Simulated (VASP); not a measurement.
# TaN (P-6m2) in VASP: further runs, part 2 of 3

VASP 6.6.1. The steps go on from the part before.

### Step 3. Relaxation of cell and atoms, LDA

This run uses another cell than the first one, of 10.44 Å³/atom.

Contents of INCAR:

```
PREC     = Accurate       # precision mode
ENCUT    = 600            # plane-wave cutoff, eV
EDIFF    = 1E-7           # SCF threshold, eV
ISMEAR   = 0              # smearing method
SIGMA    = 0.1            # smearing width, eV
LREAL    = False          # projectors in reciprocal space
LASPH    = True           # aspherical terms in the spheres
NELM     = 80             # most SCF steps
ALGO     = Normal         # electronic algorithm
ISIF     = 3              # what is computed and relaxed
LWAVE    = False          # write WAVECAR
LCHARG   = False          # write CHGCAR
IBRION   = 2              # ionic algorithm
NSW      = 100            # ionic steps
EDIFFG   = -0.005         # ionic threshold
```

Contents of KPOINTS:

```
Automatic mesh
0
Gamma
  18 18 14
```

Contents of POSCAR:

```
TaN
1.0
    2.9050812113      0.0000000000      0.0000000000
   -1.4525406056      2.5158741290      0.0000000000
    0.0000000000      0.0000000000      2.8555203393
Ta N
1 1
Direct
    0.3333333333      0.6666666667      0.5000000000
    0.0000000000      0.0000000000      0.0000000000
```

Potentials or basis: VASP PAW LDA potentials, release 64 (Ta_pv, N).

Run with:

```sh
cat potpaw_LDA.64/Ta_pv/POTCAR potpaw_LDA.64/N/POTCAR > POTCAR
mpirun -np 1 vasp_std > vasp.out
```

OUTCAR:

```text
PREC = Accurate
   ENCUT = 600
   EDIFF = 1E-7
   ISMEAR = 0
   LREAL = False
   LASPH = True
   NELM = 80
   ISIF = 3
   IBRION = 2
   NSW = 100
   EDIFFG = -0.005

 ion  position               nearest neighbor table
   1  0.333  0.667  0.500-   2 2.20   2 2.20   2 2.20   2 2.20   2 2.20   2 2.20
   2  0.000  0.000  0.000-   1 2.20   1 2.20   1 2.20   1 2.20   1 2.20   1 2.20

  LATTYP: Found a hexagonal cell.
 ALAT       =     2.9050812113
 C/A-ratio  =     0.9829399358

  Lattice vectors:

 A1 = (   2.9050812113,   0.0000000000,   0.0000000000)
 A2 = (  -1.4525406056,   2.5158741290,   0.0000000000)
 A3 = (   0.0000000000,   0.0000000000,   2.8555203393)

Analysis of symmetry for initial positions (statically):
=====================================================================
 Subroutine PRICEL returns:
 Original cell was already a primitive cell.

 Routine SETGRP: Setting up the symmetry group for a
 hexagonal supercell.

 Subroutine GETGRP returns: Found 12 space group operations
 (whereof 12 operations were pure point group operations)
 out of a pool of 24 trial point group operations.

The static configuration has the point symmetry D_3h.

Analysis of symmetry for dynamics (positions and initial velocities):
=====================================================================
 Subroutine PRICEL returns:
 Original cell was already a primitive cell.

 Routine SETGRP: Setting up the symmetry group for a
 hexagonal supercell.

 Subroutine GETGRP returns: Found 12 space group operations
 (whereof 12 operations were pure point group operations)
 out of a pool of 24 trial point group operations.

The dynamic configuration has the point symmetry D_3h.

 Subroutine INISYM returns: Found 12 space group operations
 (whereof 12 operations are pure point group operations),
 and found     1 'primitive' translations

[... 125 lines left out ...]
 conjugate gradient relaxation of ions
 non-spin polarized calculation
 Gauss-broadening in eV      SIGMA  =   0.10
  energy-cutoff  :      600.00
  volume of cell :       20.87
 maximum number of plane-waves:       711
 NGX is ok and might be reduce to    24

--------------------------------------- Ionic step        1  -------------------------------------------

 number of electron      16.0000000 magnetization

 Free energy of the ion-electron system (eV)
  ---------------------------------------------------
  ext. energy  EPLUGINS =         0.00000000
  ---------------------------------------------------
  free energy    TOTEN  =       -24.71804175 eV

  energy without entropy =      -24.71778560  energy(sigma->0) =      -24.71791367

------------------------ aborting loop because EDIFF is reached ----------------------------------------

  FORCE on cell =-STRESS in cart. coord.  units (eV):
  Direction    XX          YY          ZZ          XY          YZ          ZX
  --------------------------------------------------------------------------------------
  -------------------------------------------------------------------------------------
  Total        0.2774799      0.2774799      0.1387115      0.0000000     -0.0000000      0.0000000
  in kB       21.3014768     21.3014768     10.6485540      0.0000000     -0.0000000      0.0000000
  external PRESSURE =      17.7505025 kB  Pullay stress =       0.0000000 kB
[... 131 lines left out ...]
--------------------------------------- Ionic step        5  -------------------------------------------

 number of electron      16.0000000 magnetization

 Free energy of the ion-electron system (eV)
  ---------------------------------------------------
  ext. energy  EPLUGINS =         0.00000000
  ---------------------------------------------------
  free energy    TOTEN  =       -24.71868214 eV

  energy without entropy =      -24.71842441  energy(sigma->0) =      -24.71855328

 E-fermi :   8.3590     XC(G=0): -13.7298

 val. band max:        8.3152959869   @ k =   0.0000   0.0000   0.4286
 cond. band min:       8.3905652830   @ k =   0.0556   0.0000   0.5000
 fundamental gap:      0.0752692961
 Fermi energy:         8.3589738659

 k-point     1 :       0.0000    0.0000    0.0000
  band No.  band energies     occupation
      1     -26.1524      2.00000
      2     -25.8729      2.00000
      3     -25.8729      2.00000
      4      -9.3426      2.00000
      5       3.7346      2.00000
      6       3.7346      2.00000
      7       4.0751      2.00000
      8       5.4990      2.00000
      9      10.9761      0.00000
     10      12.1110      0.00000
     11      12.1110      0.00000
     12      12.4917      0.00000
[... 331 lines left out ...]
 k-point    24 :       0.3889    0.1111    0.0000
  band No.  band energies     occupation
      1     -26.9599      2.00000
      2     -26.2140      2.00000
      3     -25.9889      2.00000
      4      -6.8719      2.00000
      5       0.2146      2.00000
      6       3.1470      2.00000
      7       4.0941      2.00000
      8       6.0699      2.00000
      9      10.7310      0.00000
     10      11.5814      0.00000
     11      13.1526      0.00000
     12      14.6155      0.00000

 [... further k-points ...]
[... 5 lines left out ...]
  --------------------------------------------------------------------------------------
  -------------------------------------------------------------------------------------
  Total       -0.0021368     -0.0021368     -0.0016413     -0.0000000      0.0000000      0.0000000
  in kB       -0.1632542     -0.1632542     -0.1253919     -0.0000000      0.0000000      0.0000000
  external PRESSURE =      -0.1506335 kB  Pullay stress =       0.0000000 kB
[... 17 lines left out ...]
  FREE ENERGIE OF THE ION-ELECTRON SYSTEM (eV)
  ---------------------------------------------------
  free  energy   TOTEN  =       -24.7186821437 eV

  energy  without entropy=      -24.7184244127  energy(sigma->0) =      -24.71855328

 reached required accuracy - stopping structural energy minimisation
```

OSZICAR:

```text
N       E                     dE             d eps       ncg     rms          rms(c)
DAV:   1     0.953807201753E+02    0.95381E+02   -0.10100E+04  7104   0.158E+03
DAV:   2    -0.234194139793E+02   -0.11880E+03   -0.11246E+03  8140   0.361E+02
DAV:   3    -0.272133963514E+02   -0.37940E+01   -0.37344E+01  8716   0.566E+01
DAV:   4    -0.272547945536E+02   -0.41398E-01   -0.41301E-01  7980   0.581E+00
[... 36 lines left out ...]
DAV:   1    -0.247187245245E+02   -0.65781E-04   -0.24501E-03  7112   0.494E-01    0.382E-02
DAV:   2    -0.247186936092E+02    0.30915E-04   -0.45189E-05  8248   0.709E-02    0.204E-02
DAV:   3    -0.247186822888E+02    0.11320E-04   -0.17797E-05  8704   0.354E-02    0.652E-03
DAV:   4    -0.247186821597E+02    0.12909E-06   -0.84234E-07  8472   0.883E-03    0.564E-03
DAV:   5    -0.247186821437E+02    0.16010E-07   -0.48574E-08  3700   0.210E-03
   5 F= -.24718682E+02 E0= -.24718553E+02  d E =-.259181E-04
```

Run time: 3.4 min. Hardware: 1 thread of Intel Xeon 8259CL, shared host; peak memory 0.23 GiB.

Results:

| Item | Value |
| --- | --- |
| Free energy | -24.7187 eV |
| Relaxed volume | 10.49 Å³/atom |
| Relaxed cell | a = 2.912 Å, b = 2.912 Å, c = 2.856 Å, α = 90.00°, β = 90.00°, γ = 120.00° |
| Space group after relaxing (to 0.1 Å) | P-6m2 (No. 187) |
| Energy gained by relaxing | 0.3 meV/atom |
| Ionic steps | 5 |
| Pressure after relaxing | 0.0 GPa |
| Band gap on the k mesh | zero (bands 8 and 9 overlap by 0.37 eV) |

The path:
| step | energy change (eV) | largest force (eV/Å) | pressure (GPa) | volume (Å³) |
| --- | --- | --- | --- | --- |
| 1 | 0.0000 | 0.0000 | 1.78 | 20.87 |
| 2 | 0.0029 | 0.0000 | -4.39 | 21.22 |
| 3 | -0.0006 | 0.0000 | -0.09 | 20.97 |
| 4 | -0.0006 | 0.0000 | 0.06 | 20.97 |
| 5 | -0.0006 | 0.0000 | -0.02 | 20.97 |

Final structure:
```
Ta N
1.0
     2.91159    0.00000    0.00000
    -1.45579    2.52151    0.00000
     0.00000    0.00000    2.85647
Ta N
1 1
Direct
  0.33333 0.66667 0.50000
  0.00000 0.00000 0.00000
```

Caveat: spin-orbit coupling is left out, which moves the levels of the heavy elements.

### Step 4. Relaxation of cell and atoms, LDA, target pressure -3 GPa, at which the enthalpy is minimised

This run uses another cell than the first one, of 10.43 Å³/atom.

Contents of INCAR:

```
SYSTEM = TaN
ALGO     = Normal         ! electronic algorithm
EDIFF    = 1E-6           ! SCF threshold, eV
EDIFFG   = -0.001         ! ionic threshold
ENCUT    = 600            ! plane-wave cutoff, eV
GGA      = CA             ! functional
IBRION   = 2              ! ionic algorithm
ISIF     = 3              ! what is computed and relaxed
ISMEAR   = -1             ! smearing method
LASPH    = .True.         ! aspherical terms in the spheres
LCHARG   = .False.        ! write CHGCAR
LREAL    = .False.        ! projectors in reciprocal space
LWAVE    = .False.        ! write WAVECAR
NELM     = 100            ! most SCF steps
NSW      = 80             ! ionic steps
PREC     = Accurate       ! precision mode
PSTRESS  = -30.0        
SIGMA    = 0.15           ! smearing width, eV
```

Contents of KPOINTS:

```
k-points
0
Gamma
  18 18 14
  0 0 0
```

Contents of POSCAR:

```
TaN
1.0
    2.9068983749      0.0000000000      0.0000000000
   -1.4534491874      2.5174478389      0.0000000000
    0.0000000000      0.0000000000      2.8508655660
Ta N
1 1
Direct
    0.3333333333      0.6666666667      0.5000000000
    0.0000000000      0.0000000000      0.0000000000
```

Potentials or basis: VASP PAW LDA potentials, release 64 (Ta_pv, N).

Run with:

```sh
cat potpaw_LDA.64/Ta_pv/POTCAR potpaw_LDA.64/N/POTCAR > POTCAR
mpirun -np 1 vasp_std > vasp.out
```

OUTCAR:

```text
SYSTEM = TaN
   EDIFF = 1E-6
   EDIFFG = -0.001
   ENCUT = 600
   GGA = CA
   IBRION = 2
   ISIF = 3
   ISMEAR = -1
   LASPH = .True.
   LREAL = .False.
   NELM = 100
   NSW = 80
   PREC = Accurate
   PSTRESS = -30.0

 ion  position               nearest neighbor table
   1  0.333  0.667  0.500-   2 2.20   2 2.20   2 2.20   2 2.20   2 2.20   2 2.20
   2  0.000  0.000  0.000-   1 2.20   1 2.20   1 2.20   1 2.20   1 2.20   1 2.20

  LATTYP: Found a hexagonal cell.
 ALAT       =     2.9068983749
 C/A-ratio  =     0.9807241941

  Lattice vectors:

 A1 = (   2.9068983749,   0.0000000000,   0.0000000000)
 A2 = (  -1.4534491874,   2.5174478389,   0.0000000000)
 A3 = (   0.0000000000,   0.0000000000,   2.8508655660)

Analysis of symmetry for initial positions (statically):
=====================================================================
 Subroutine PRICEL returns:
 Original cell was already a primitive cell.

 Routine SETGRP: Setting up the symmetry group for a
 hexagonal supercell.

 Subroutine GETGRP returns: Found 12 space group operations
 (whereof 12 operations were pure point group operations)
[... 275 lines left out ...]
  enthalpy is  TOTEN    =       -25.1166723525 eV   P V=       -0.3958669320

[... ionic steps 4 to 7 ...]

--------------------------------------- Ionic step        8  -------------------------------------------

 number of electron      16.0000001 magnetization

------------------------ aborting loop because EDIFF is reached ----------------------------------------
[... 71 lines left out ...]
--------------------------------------- Ionic step       10  -------------------------------------------

 number of electron      16.0000001 magnetization

 Free energy of the ion-electron system (eV)
  ---------------------------------------------------
  ext. energy  EPLUGINS =         0.00000000
  ---------------------------------------------------
  free energy    TOTEN  =       -24.72088928 eV

  energy without entropy =      -24.71009285  energy(sigma->0) =      -24.71549107

 E-fermi :   8.3542     XC(G=0): -13.6864

 val. band max:        8.3360313218   @ k =   0.0556   0.0000   0.4286
 cond. band min:       8.4045438503   @ k =   0.0000   0.0000   0.3571
 fundamental gap:      0.0685125285
 Fermi energy:         8.3541864111

 k-point     1 :       0.0000    0.0000    0.0000
  band No.  band energies     occupation
      1     -26.2547      2.00000
      2     -25.9817      2.00000
      3     -25.9817      2.00000
      4      -9.3690      2.00000
      5       3.6775      2.00000
      6       3.6775      2.00000
      7       4.0307      2.00000
      8       5.4276      2.00000
      9      10.8205      0.00000
     10      11.9944      0.00000
     11      11.9944      0.00000
     12      12.3638      0.00000
[... 331 lines left out ...]
 k-point    24 :       0.3889    0.1111    0.0000
  band No.  band energies     occupation
      1     -27.0368      2.00000
      2     -26.3130      2.00000
      3     -26.0968      2.00000
      4      -6.9324      2.00000
      5       0.1709      2.00000
      6       3.1091      2.00000
      7       4.0317      2.00000
      8       6.0012      2.00000
      9      10.6315      0.00000
     10      11.4589      0.00000
     11      13.0097      0.00000
     12      14.4730      0.00000

 [... further k-points ...]
[... 5 lines left out ...]
  --------------------------------------------------------------------------------------
  -------------------------------------------------------------------------------------
  Total       -0.3973938     -0.3973938     -0.3977514     -0.0000000     -0.0000000      0.0000000
  in kB      -30.1207628    -30.1207628    -30.1478670     -0.0000000     -0.0000000      0.0000000
  external PRESSURE =      -0.1297976 kB  Pullay stress =     -30.0000000 kB
[... 21 lines left out ...]
  energy  without entropy=      -24.7100928465  energy(sigma->0) =      -24.71549107

  enthalpy is  TOTEN    =       -25.1166897956 eV   P V=       -0.3958005108

 reached required accuracy - stopping structural energy minimisation
```

CONTCAR:

```text
TaN
   1.00000000000000
     2.9201985566282782   -0.0000000000002086   -0.0000000000000000
    -1.4600992782640909    2.5289661341516982   -0.0000000000000000
     0.0000000000000000   -0.0000000000000000    2.8622679153048751
  Ta              N
     1     1
Direct
     0.3333333332999970    0.6666666667000030    0.5000000000000000
     0.0000000000000000    0.0000000000000000    0.0000000000000000

  0.00000000E+00  0.00000000E+00  0.00000000E+00
  0.00000000E+00  0.00000000E+00  0.00000000E+00
```

Run time: 4.5 min. Hardware: 1 thread of Intel Xeon 8259CL, shared host; peak memory 0.23 GiB.

What came out:

- Free energy: -24.7209 eV
- Relaxed volume: 10.57 Å³/atom
- Relaxed cell: a = 2.920 Å, b = 2.920 Å, c = 2.862 Å, α = 90.00°, β = 90.00°, γ = 120.00°
- Space group after relaxing (to 0.1 Å): P-6m2 (No. 187)
- Energy change on relaxing (the run minimises the enthalpy): +0.5 meV/atom
- Ionic steps: 10
- Pressure after relaxing: -3.0 GPa
- Band gap on the k mesh: zero (bands 8 and 9 overlap by 0.37 eV)

Step by step:
```
step  energy change (eV)  largest force (eV/Å)  pressure (GPa)  volume (Å³)
   1              0.0000                0.0000            1.97        20.86
   2              0.0406                0.0000          -14.41        21.85
   3              0.0010                0.0000           -3.06        21.14
   4              0.0009                0.0000           -2.98        21.14
   5              0.0009                0.0000           -2.98        21.14
   6              0.0009                0.0000           -2.97        21.14
   7              0.0009                0.0000           -2.97        21.14
   8              0.0010                0.0000           -3.04        21.14
   9              0.0009                0.0000           -3.06        21.14
  10              0.0009                0.0000           -3.01        21.14
```

Final structure:
```
CELL_PARAMETERS angstrom
2.92020 0.00000 0.00000
-1.46010 2.52897 0.00000
0.00000 0.00000 2.86227
ATOMIC_POSITIONS crystal
Ta 0.33333 0.66667 0.50000
N 0.00000 0.00000 0.00000
```

Levels at points of the mesh, in eV from the Fermi level:
| k point | band 4 | band 5 | band 6 | band 7 | band 8 | band 9 | band 10 | band 11 | band 12 |
| --- | --- | --- | --- | --- | --- | --- | --- | --- | --- |
| (0.00, 0.00, 0.00) | -17.72 | -4.68 | -4.68 | -4.32 | -2.93 | 2.47 | 3.64 | 3.64 | 4.01 |
| (0.50, 0.00, 0.00) | -15.30 | -8.39 | -5.31 | -3.59 | -3.21 | 2.99 | 4.10 | 5.27 | 5.37 |
| (0.00, 0.00, 0.50) | -14.88 | -9.46 | -3.85 | -3.85 | -0.16 | -0.16 | 2.47 | 3.29 | 3.29 |
| (0.50, 0.00, 0.50) | -15.68 | -7.44 | -6.24 | -5.84 | -0.28 | 4.29 | 5.44 | 6.20 | 7.18 |

Caveat: the cell is relaxed towards a set pressure, so the run minimises the enthalpy, not the energy; spin-orbit coupling is left out, which moves the levels of the heavy elements.

[end of part 2 of 3]

The gap in the log of VASP goes by the Fermi energy; the results here count the filled bands.